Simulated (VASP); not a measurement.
A run of VASP 6.6.1:

File INCAR:

```
ALGO = Normal
DIPOL = 0.5 0.5 0.500
EDIFF = 1E-6
ENCUT = 520
GGA = PS
IDIPOL = 3
ISIF = 2
ISMEAR = 1
LASPH = T
LCHARG = F
LDIPOL = T
LREAL = F
LWAVE = F
NBANDS = 28
NELM = 60
PREC = Accurate
SIGMA = 0.05
```

Contents of KPOINTS:

```
k-points
0
Gamma
  4 3 1
```

The input POSCAR:

```
BaSr
1.0
    4.2783540000      0.0000000000      0.0000000000
    0.0000000000      6.9208260000      0.0000000000
    0.0000000000      0.0000000000     14.0963522855
Ba Sr
2 2
Direct
    0.0000000000      0.0000000000      0.2837613532
    0.6876068858      0.0000000000      0.5720795489
    0.3438034429      0.5000000000      0.4279204511
    0.0314103287      0.5000000000      0.7162386468
```

Potentials or basis: VASP PAW PBE potentials, release 64 (Ba_sv, Sr_sv).

Launch:

```console
$ cat potpaw_PBE.64/Ba_sv/POTCAR potpaw_PBE.64/Sr_sv/POTCAR > POTCAR
$ mpirun -np 1 vasp_std > vasp.out
```

Hardware: 1 thread of Intel(R) Xeon(R) 6975P-C (Granite Rapids) (shared host).

Q: Estimate the wall time of this run.

A: Wall time 60 s on 1 thread of Intel(R) Xeon(R) 6975P-C (Granite Rapids), on a shared host, peak memory 0.44 GiB. Counts: scf iterations 21, k points 6.
